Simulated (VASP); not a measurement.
# Ca2C (Fm-3m) in VASP: settings compared, part 2 of 3

VASP 6.6.1. Earlier steps stand in the parts before.

## Step 3: Relaxation of cell and atoms, LDA

Input file INCAR:

```
  PREC = Accurate
  ENCUT = 600
  EDIFF = 1E-6
  ISMEAR = -1
  SIGMA = 0.02
  LREAL = F
  LASPH = T
  NELM = 80
  ALGO = Normal
  ISIF = 3
  LWAVE = F
  LCHARG = F
  IBRION = 2
  NSW = 80
  EDIFFG = -0.005
```

Input file KPOINTS:

```
Automatic mesh
0
Gamma
  6 6 6
```

Input file POSCAR:

```
Ca2C
1.0
    0.0000000000      3.1417802677      3.1417802677
    3.1417802677      0.0000000000      3.1417802677
    3.1417802677      3.1417802677      0.0000000000
C Ca
1 2
Direct
    0.0000000000      0.0000000000      0.0000000000
    0.2500000000      0.2500000000      0.2500000000
    0.7500000000      0.7500000000      0.7500000000
```

Potentials or basis: VASP PAW LDA potentials, release 64 (C, Ca_sv).

Run with:

```sh
cat potpaw_LDA.64/C/POTCAR potpaw_LDA.64/Ca_sv/POTCAR > POTCAR
mpirun -np 1 vasp_std > vasp.out
```

OUTCAR:

```text
PREC = Accurate
   ENCUT = 600
   EDIFF = 1E-6
   ISMEAR = -1
   LREAL = F
   LASPH = T
   NELM = 80
   ISIF = 3
   IBRION = 2
   NSW = 80
   EDIFFG = -0.005

 ion  position               nearest neighbor table
   1  0.000  0.000  0.000-
   2  0.250  0.250  0.250-   3 3.14   3 3.14   3 3.14   3 3.14   3 3.14   3 3.14
   3  0.750  0.750  0.750-   2 3.14   2 3.14   2 3.14   2 3.14   2 3.14   2 3.14

  LATTYP: Found a face centered cubic cell.
 ALAT       =     6.2835605354

  Lattice vectors:

 A1 = (   0.0000000000,   3.1417802677,   3.1417802677)
 A2 = (   3.1417802677,   0.0000000000,   3.1417802677)
 A3 = (   3.1417802677,   3.1417802677,   0.0000000000)

Analysis of symmetry for initial positions (statically):
=====================================================================
 Subroutine PRICEL returns:
 Original cell was already a primitive cell.

 Routine SETGRP: Setting up the symmetry group for a
 face centered cubic supercell.

 Subroutine GETGRP returns: Found 48 space group operations
 (whereof 48 operations were pure point group operations)
 out of a pool of 48 trial point group operations.

The static configuration has the point symmetry O_h .

Analysis of symmetry for dynamics (positions and initial velocities):
=====================================================================
 Subroutine PRICEL returns:
 Original cell was already a primitive cell.

 Routine SETGRP: Setting up the symmetry group for a
 face centered cubic supercell.

 Subroutine GETGRP returns: Found 48 space group operations
 (whereof 48 operations were pure point group operations)
 out of a pool of 48 trial point group operations.

The dynamic configuration has the point symmetry O_h .

 Subroutine INISYM returns: Found 48 space group operations
 (whereof 48 operations are pure point group operations),
 and found     1 'primitive' translations

----------------------------------------------------------------------------------------

                                     Primitive cell

  volume of cell :      62.0237

  direct lattice vectors                    reciprocal lattice vectors
     0.000000000  3.141780268  3.141780268    -0.159145439  0.159145439  0.159145439
     3.141780268  0.000000000  3.141780268     0.159145439 -0.159145439  0.159145439
     3.141780268  3.141780268  0.000000000     0.159145439  0.159145439 -0.159145439

  length of vectors
     4.443148265  4.443148265  4.443148265     0.275647986  0.275647986  0.275647986

  position of ions in fractional coordinates (direct lattice)
     0.000000000  0.000000000  0.000000000
     0.250000000  0.250000000  0.250000000
     0.750000000  0.750000000  0.750000000

  ion indices of the primitive-cell ions
   primitive index   ion index
                 1           1
                 2           2
                 3           3

----------------------------------------------------------------------------------------

 KPOINTS: Automatic mesh

Automatic generation of k-mesh.
 Grid dimensions read from file:
 generate k-points for:    6    6    6

 Generating k-lattice:

  Cartesian coordinates                     Fractional coordinates (reciprocal lattice)
    -0.026524240  0.026524240  0.026524240     0.166666667  0.000000000  0.000000000
     0.026524240 -0.026524240  0.026524240     0.000000000  0.166666667  0.000000000
     0.026524240  0.026524240 -0.026524240     0.000000000  0.000000000  0.166666667

  Length of vectors
     0.045941331  0.045941331  0.045941331

  Shift w.r.t. Gamma in fractional coordinates (k-lattice)
     0.000000000  0.000000000  0.000000000

 Subroutine IBZKPT returns following result:
 ===========================================

 Found     16 irreducible k-points:

 Following reciprocal coordinates:
            Coordinates               Weight
  0.000000  0.000000  0.000000      1.000000
  0.166667  0.000000  0.000000      8.000000
  0.333333  0.000000  0.000000      8.000000
  0.500000  0.000000  0.000000      4.000000
  0.166667  0.166667  0.000000      6.000000
  0.333333  0.166667  0.000000     24.000000
[... 8 lines left out ...]
 -0.333333  0.333333  0.166667     24.000000
 -0.333333  0.500000  0.166667     12.000000
   k-points           NKPTS =     16   k-points in BZ     NKDIM =     16   number of bands    NBANDS=     16
   number of dos      NEDOS =    301   number of ions     NIONS =      3
   total plane-waves  NPLWV =  46656
   dimension x,y,z NGX =    36 NGY =   36 NGZ =   36
   dimension x,y,z NGXF=    72 NGYF=   72 NGZF=   72
   ions per type =               1   2
   NGX,Y,Z   is equivalent  to a cutoff of  13.47, 13.47, 13.47 a.u.
   NGXF,Y,Z  is equivalent  to a cutoff of  26.94, 26.94, 26.94 a.u.
 SYSTEM =  unknown system
   PREC   = accura    normal or accurate (medium, high low for compatibility)
   ISTART =      0    job   : 0-new  1-cont  2-samecut
   ICHARG =      2    charge: 1-file 2-atom 10-const
   ISPIN  =      1    spin polarized calculation?
   LNONCOLLINEAR =      F non collinear calculations
   LSORBIT =      F    spin-orbit coupling
   LASPH  =      T    aspherical Exc in radial PAW
   ENCUT  =  600.0 eV  44.10 Ry    6.64 a.u.   8.87  8.87  8.87*2*pi/ulx,y,z
   NELM   =     80;   NELMIN=  2; NELMDL= -5     # of ELM steps
   EDIFF  = 0.1E-05   stopping-criterion for ELM
   LREAL  =      F    real-space projection
   EDIFFG = -.5E-02   stopping-criterion for IOM
   NSW    =     80    number of steps for IOM
   IBRION =      2    ionic relax: 0-MD 1-quasi-New 2-CG
   NFREE  =      1    steps in history (QN), initial steepest desc. (CG)
   ISIF   =      3    stress and relaxation
   ISYM   =      2    0-nonsym 1-usesym 2-fastsym
   POTIM  = 0.5000    time-step for ionic-motion
   TEBEG  =    0.0;   TEEND  =   0.0 temperature during run
   PSTRESS=    0.0 pullay stress
   NELECT =      24.0000    total number of electrons
   NUPDOWN=      -1.0000    fix difference up-down
   EMIN   =  10.00;   EMAX   =-10.00  energy-range for DOS
   EFERMI =   0.00;   METHOD = LEGACY
   ISMEAR =    -1;   SIGMA  =   0.02  broadening in eV -4-tet -1-fermi 0-gaus
   EFERMI_NEDOS =   21; number of points for ismear=-14 and -15
   IALGO  =     38    algorithm
   IMIX   =      4    mixing-type and parameters
     AMIX     =   0.40;   BMIX     =  1.00
     AMIX_MAG =   1.60;   BMIX_MAG =  1.00
  volume/ion in A,a.u.               =      20.67       139.52
  Fermi-wavevector in a.u.,A,eV,Ry     =   1.192961  2.254369 19.363200  1.423155
  Thomas-Fermi vector in A             =   2.328986
   LORBIT       =      0    0 simple, 1 ext, 2 COOP (PROOUT), +10 PAW based schemes
   GGA     = CA    functional components
   LHFCALC =     F    Hartree Fock is set to
   AEXX    =    0.0000 exact exchange contribution
   IVDW    =     0    specifies the selected vdW correction
   LEPSILON=     F    determine dielectric tensor
   LRPA    =     F    only Hartree local field effects (RPA)
 conjugate gradient relaxation of ions
 non-spin polarized calculation
  energy-cutoff  :      600.00
  volume of cell :       62.02
 maximum number of plane-waves:      2090
   NGX = 17   NGY = 17   NGZ = 17

--------------------------------------- Ionic step        1  -------------------------------------------

 number of electron      24.0000002 magnetization

 Free energy of the ion-electron system (eV)
  ---------------------------------------------------
  ext. energy  EPLUGINS =         0.00000000
  ---------------------------------------------------
  free energy    TOTEN  =       -13.75496333 eV

  energy without entropy =      -13.75490977  energy(sigma->0) =      -13.75493655

 E-fermi :   3.0811     XC(G=0):  -9.7678

 val. band max:        2.9696577495   @ k =   0.5000   0.5000   0.0000
 cond. band min:       3.1783533426   @ k =   0.5000   0.5000   0.0000
 fundamental gap:      0.2086955931
 Fermi energy:         3.0811490366

 k-point     1 :       0.0000    0.0000    0.0000
  band No.  band energies     occupation
      1     -36.8688      2.00000
      2     -36.6520      2.00000
      3     -18.3305      2.00000
      4     -18.3305      2.00000
      5     -18.3305      2.00000
      6     -17.8898      2.00000
[... 8 lines left out ...]
     15       4.6898      0.00000
     16       8.6418      0.00000
[... 354 lines left out ...]
  energy  without entropy=      -13.8169551043  energy(sigma->0) =      -13.81712394

--------------------------------------- Ionic step        3  -------------------------------------------

 number of electron      24.0000000 magnetization

 Free energy of the ion-electron system (eV)
  ---------------------------------------------------
  ext. energy  EPLUGINS =         0.00000000
  ---------------------------------------------------
  free energy    TOTEN  =       -13.81734753 eV

  energy without entropy =      -13.81702561  energy(sigma->0) =      -13.81718657

 E-fermi :   3.5004     XC(G=0): -10.0817

 val. band max:        3.4347532445   @ k =   0.5000   0.5000   0.0000
 cond. band min:       3.5512290782   @ k =   0.5000   0.5000   0.0000
 fundamental gap:      0.1164758337
 Fermi energy:         3.5003965477

 k-point     1 :       0.0000    0.0000    0.0000
  band No.  band energies     occupation
      1     -36.2825      2.00000
      2     -35.9947      2.00000
      3     -17.7758      2.00000
      4     -17.7758      2.00000
      5     -17.7758      2.00000
      6     -17.2346      2.00000
[... 8 lines left out ...]
     15       5.0800      0.00000
     16       9.4194      0.00000
[... 313 lines left out ...]
  FREE ENERGIE OF THE ION-ELECTRON SYSTEM (eV)
  ---------------------------------------------------
  free  energy   TOTEN  =       -13.8173475341 eV

  energy  without entropy=      -13.8170256128  energy(sigma->0) =      -13.81718657

 reached required accuracy - stopping structural energy minimisation
```

OSZICAR:

```text
N       E                     dE             d eps       ncg     rms          rms(c)
DAV:   1     0.214162826445E+03    0.21416E+03   -0.13715E+04   512   0.163E+03
DAV:   2     0.525385213273E+00   -0.21364E+03   -0.21214E+03   512   0.410E+02
DAV:   3    -0.159435462557E+02   -0.16469E+02   -0.16327E+02  1000   0.885E+01
DAV:   4    -0.164664177443E+02   -0.52287E+00   -0.52283E+00   688   0.157E+01
[... 25 lines left out ...]
DAV:   3    -0.138173398023E+02    0.17358E-03   -0.12477E-03   896   0.317E-01    0.326E-02
DAV:   4    -0.138173367198E+02    0.30825E-05   -0.13271E-04   744   0.107E-01    0.130E-02
DAV:   5    -0.138173421654E+02   -0.54456E-05   -0.32810E-06   672   0.140E-02    0.873E-03
DAV:   6    -0.138173475811E+02   -0.54158E-05   -0.12091E-05   768   0.184E-02    0.144E-03
DAV:   7    -0.138173475341E+02    0.46969E-07   -0.51968E-07   328   0.544E-03
   3 F= -.13817348E+02 E0= -.13817187E+02  d E =-.623842E-01
```

Wall time 52 s (1 thread of Intel Xeon Platinum 8488C (Sapphire Rapids), shared host); peak memory 0.19 GiB.

What came out:

```
Free energy                           : -13.8173 eV
Relaxed volume                        : 19.16 Å³/atom
Relaxed cell                          : a = 4.332 Å, b = 4.332 Å, c = 4.332 Å, α = 60.00°, β = 60.00°, γ = 60.00°
Space group after relaxing (to 0.1 Å) : Fm-3m (No. 225)
Energy gained by relaxing             : 20.8 meV/atom
Ionic steps                           : 3
Pressure after relaxing               : 0.0 GPa
Band gap on the k mesh                : 0.12 eV
```

The path:
```csv
step,energy change (eV),largest force (eV/Å),pressure (GPa),volume (Å³)
1,0.0000,0.0000,-4.14,62.02
2,-0.0623,0.0000,0.14,57.35
3,-0.0624,0.0000,0.00,57.48
```

Final structure:
```
C Ca
1.0
     0.00000    3.06309    3.06309
     3.06309    0.00000    3.06309
     3.06309    3.06309    0.00000
C Ca
1 2
Direct
  0.00000 0.00000 0.00000
  0.25000 0.25000 0.25000
  0.75000 0.75000 0.75000
```

Caveat: the structure was generated, so it needn't be the stable form of Ca2C; semilocal functionals underestimate gaps, and a narrow one can read as zero.

[end of part 2 of 3]
